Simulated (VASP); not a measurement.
# TeWO in VASP: settings compared, part 2 of 2

VASP 6.6.1. Earlier steps stand in the parts before.

## Step 5: Single point, HSE06

This run uses another cell than the first one.

Input file POSCAR:

```
TeWO
1.0
    3.1729585529      0.0000000000      0.0000000000
   -1.5864792765      2.7478627119      0.0000000000
    0.0000000000      0.0000000000     30.6454919224
W O Te
1 1 1
Direct
    0.3333333333      0.6666666667      0.3033886554
    0.6666666667      0.3333333333      0.3381098382
    0.6666666667      0.3333333333      0.2395446324
```

Input file INCAR.step1:

```
PREC = Accurate
ENCUT = 520
EDIFF = 1E-5
ISMEAR = 0
SIGMA = 0.01
LREAL = F
LASPH = T
NELM = 120
ALGO = Normal
ISIF = 2
LWAVE = T
LCHARG = F
LDIPOL = T
IDIPOL = 3
DIPOL = 0.5 0.5 0.294
NBANDS = 20
GGA = PE
GGA_COMPAT = F
NELMDL = -8
```

Input file INCAR.step2:

```
PREC = Accurate
ENCUT = 520
EDIFF = 1E-6
ISMEAR = 0
SIGMA = 0.01
LREAL = F
LASPH = T
NELM = 120
ALGO = Normal
ISIF = 2
LWAVE = F
LCHARG = F
LDIPOL = T
IDIPOL = 3
DIPOL = 0.5 0.5 0.294
GGA = PE
LHFCALC = T
HFSCREEN = 0.2079
PRECFOCK = Normal
NBANDS = 20
ISTART = 1
GGA_COMPAT = F
```

Input file KPOINTS:

```
Automatic mesh
0
Gamma
  6 6 1
```

Potentials or basis: VASP PAW PBE potentials, release 64 (W_sv, O, Te).

Run with:

```bash
cat potpaw_PBE.64/W_sv/POTCAR potpaw_PBE.64/O/POTCAR potpaw_PBE.64/Te/POTCAR > POTCAR
cp INCAR.step1 INCAR
mpirun -np 1 vasp_std > vasp.out
cp INCAR.step2 INCAR
mpirun -np 1 vasp_std > vasp.out
```

OUTCAR:

```text
PREC = Accurate
   ENCUT = 520
   EDIFF = 1E-6
   ISMEAR = 0
   LREAL = F
   LASPH = T
   NELM = 120
   ISIF = 2
   GGA = PE
   LHFCALC = T
   HFSCREEN = 0.2079
   PRECFOCK = Normal
   ISTART = 1

 ion  position               nearest neighbor table
   1  0.333  0.667  0.303-   2 2.12   2 2.12   2 2.12   3 2.68   3 2.68   3 2.68
   2  0.667  0.333  0.338-   1 2.12   1 2.12   1 2.12
   3  0.667  0.333  0.240-   1 2.68   1 2.68   1 2.68

  LATTYP: Found a hexagonal cell.
 ALAT       =     3.1729585529
 C/A-ratio  =     9.6583335116

  Lattice vectors:

 A1 = (   3.1729585529,   0.0000000000,   0.0000000000)
 A2 = (  -1.5864792765,   2.7478627119,   0.0000000000)
 A3 = (   0.0000000000,   0.0000000000,  30.6454919224)

Analysis of symmetry for initial positions (statically):
=====================================================================
 Subroutine PRICEL returns:
 Original cell was already a primitive cell.

 Routine SETGRP: Setting up the symmetry group for a
 hexagonal supercell.

 Subroutine GETGRP returns: Found  6 space group operations
 (whereof  6 operations were pure point group operations)
 out of a pool of 24 trial point group operations.

The static configuration has the point symmetry C_3v.

Analysis of symmetry for dynamics (positions and initial velocities):
=====================================================================
 Subroutine PRICEL returns:
 Original cell was already a primitive cell.

 Routine SETGRP: Setting up the symmetry group for a
 hexagonal supercell.

 Subroutine GETGRP returns: Found  6 space group operations
 (whereof  6 operations were pure point group operations)
 out of a pool of 24 trial point group operations.

The dynamic configuration has the point symmetry C_3v.

 Subroutine INISYM returns: Found  6 space group operations
 (whereof  6 operations are pure point group operations),
[... 109 lines left out ...]
   NKREDX  =     1    reduce k-point grid by
   NKREDY  =     1    reduce k-point grid by
   NKREDZ  =     1    reduce k-point grid by
   AEXX    =    0.2500 exact exchange contribution
   HFSCREEN=    0.2079 screening length (either q_TF or 0.3 A-1)
   HFSCREENC=   0.2079 screening length for correlation (either q_TF or 0.3 A-1)
   ENCUTFOCK=  -1.0 apply spherical cutoff to Coloumb kernel
   IVDW    =     0    specifies the selected vdW correction
   LEPSILON=     F    determine dielectric tensor
   LRPA    =     F    only Hartree local field effects (RPA)
 non-spin polarized calculation
 Gauss-broadening in eV      SIGMA  =   0.01
  energy-cutoff  :      520.00
  volume of cell :      267.19
 maximum number of plane-waves:      7228
 NGX is ok and might be reduce to    24
  NGX = 18; NGY = 18; NGZ =180

 number of electron      25.9999997 magnetization

 dipolmoment           0.000000      0.000000      0.119732 electrons x Angstroem

 Free energy of the ion-electron system (eV)
  ---------------------------------------------------
  ext. energy  EPLUGINS =         0.00000000
  ---------------------------------------------------
  free energy    TOTEN  =       -27.73400108 eV

  energy without entropy =      -27.73400108  energy(sigma->0) =      -27.73400108

 E-fermi :  -2.2915     XC(G=0):  -2.1719

 val. band max:       -2.4060393722   @ k =   0.0000   0.0000   0.0000
 cond. band min:      -1.1200956006   @ k =   0.5000  -0.0000   0.0000
 fundamental gap:      1.2859437716
 Fermi energy:        -2.2914519522

 k-point     1 :       0.0000    0.0000    0.0000
  band No.  band energies     occupation
      1     -81.5583      2.00000
      2     -44.4096      2.00000
      3     -44.0422      2.00000
      4     -44.0422      2.00000
      5     -24.0247      2.00000
      6     -18.5715      2.00000
[... 150 lines left out ...]
     19       5.6519      0.00000
     20       7.0906      0.00000

------------------------ aborting loop because EDIFF is reached ----------------------------------------

 vacuum level on the upper side and lower side of the slab       (xc-potential included)         1.232        -1.373

  FORCE on cell =-STRESS in cart. coord.  units (eV):
  Direction    XX          YY          ZZ          XY          YZ          ZX
  --------------------------------------------------------------------------------------
  -------------------------------------------------------------------------------------
  Total       -0.9907333     -0.9907333     -0.8912526      0.0000000      0.0000000     -0.0000000
  in kB       -5.9407506     -5.9407506     -5.3442327      0.0000000      0.0000000     -0.0000000
  external PRESSURE =      -5.7419113 kB  Pullay stress =       0.0000000 kB

 VOLUME and BASIS-vectors are now :
 -----------------------------------------------------------------------------
  energy-cutoff  :      520.00
  volume of cell :      267.19
      direct lattice vectors                 reciprocal lattice vectors
     3.172958553  0.000000000  0.000000000     0.315163272  0.181959600  0.000000000
    -1.586479276  2.747862712  0.000000000     0.000000000  0.363919200  0.000000000
     0.000000000  0.000000000 30.645491922     0.000000000  0.000000000  0.032631227

 POSITION                                       TOTAL-FORCE (eV/Angst)
 -----------------------------------------------------------------------------------
     -0.00000      1.83191      9.29749        -0.000000     -0.000000     -0.166253
      1.58648      0.91595     10.36154         0.000000     -0.000000     -0.172951
      1.58648      0.91595      7.34096         0.000000      0.000000      0.339204
 -----------------------------------------------------------------------------------
    total drift:                               -0.000000     -0.000001      0.000230

  FREE ENERGIE OF THE ION-ELECTRON SYSTEM (eV)
  ---------------------------------------------------
  free  energy   TOTEN  =       -27.7340010841 eV

  energy  without entropy=      -27.7340010841  energy(sigma->0) =      -27.73400108

 vacuum level on the upper side and lower side of the slab         3.832         1.178
```

OSZICAR.step1:

```text
N       E                     dE             d eps       ncg     rms          rms(c)
DAV:   1     0.192634838705E+03    0.19263E+03   -0.13058E+04   336   0.998E+02
DAV:   2    -0.232389955437E+01   -0.19496E+03   -0.18549E+03   364   0.231E+02
DAV:   3    -0.252275300172E+02   -0.22904E+02   -0.22695E+02   368   0.779E+01
[... 16 lines left out ...]
DAV:  20    -0.228625732169E+02   -0.75339E-04   -0.18104E-05   296   0.229E-02    0.784E-03
DAV:  21    -0.228626021204E+02   -0.28903E-04   -0.27444E-06   276   0.108E-02    0.518E-03
DAV:  22    -0.228626177037E+02   -0.15583E-04   -0.79852E-07   240   0.446E-03    0.314E-03
DAV:  23    -0.228626296515E+02   -0.11948E-04   -0.46964E-07   248   0.325E-03    0.112E-03
DAV:  24    -0.228626341481E+02   -0.44966E-05   -0.25554E-07   232   0.255E-03
   1 F= -.22862634E+02 E0= -.22862634E+02  d E =-.203634E-16
```

Run time: 74 min. Hardware: 1 thread of Intel Xeon 8259CL, shared host; peak memory 0.55 GiB.

Results:

| Property | Result |
| --- | --- |
| Free energy | -27.7340 eV |
| Largest force | 0.339 eV/Å |
| Band gap on the k mesh | 1.29 eV (least direct gap 2.45 eV) |

Forces in eV/Å, atoms in the order of the input:
```
W    0.000  0.000 -0.166
O    0.000  0.000 -0.173
Te   0.000  0.000  0.339
```

Caveat: the PAW data sets were made with another functional, which shifts forces and pressure a little; spin-orbit coupling is left out, which moves the levels of the heavy elements.

## Step 6: Summary

| level | cell | k mesh | grid for exact exchange (PRECFOCK) | share of exact exchange | screening parameter | gap on the mesh (eV) | largest force (eV/Å) |
| --- | --- | --- | --- | --- | --- | --- | --- |
| r2SCAN | a = 3.173, b = 3.161, c = 30.645 Å, angles 90.0, 90.0, 120.1°, 3 atoms, atomic positions A | 12 × 12 × 1 | - | - | - | 0.86 | 0.13 |
| r2SCAN | a = 3.157, b = 3.169, c = 30.645 Å, angles 90.0, 90.0, 119.9°, 3 atoms, atomic positions B | 12 × 12 × 1 | - | - | - | 0.86 | 0.13 |
| HSE06 | a = 3.173, b = 3.161, c = 30.645 Å, angles 90.0, 90.0, 120.1°, 3 atoms, atomic positions A | 6 × 6 × 1 | Normal | 0.25 | 0.2079 1/Å | 1.29 | 0.34 |
| HSE06 | a = 3.173, b = 3.173, c = 30.645 Å, angles 90.0, 90.0, 120.0°, 3 atoms, atomic positions C | 6 × 6 × 1 | Normal | 0.25 | 0.2079 1/Å | 1.29 | 0.34 |

Alike in all rows: task single point; potentials or basis VASP PAW PBE potentials, release 64 (W_sv, O, Te); no spin polarisation; cutoff (eV) 520; smearing gaussian 0.01 eV.

Caveats: the PAW data sets were made with another functional, which shifts forces and pressure a little; spin-orbit coupling is left out, which moves the levels of the heavy elements.

Total energies depend on the potentials used, so only differences within one code and one set of settings carry meaning.
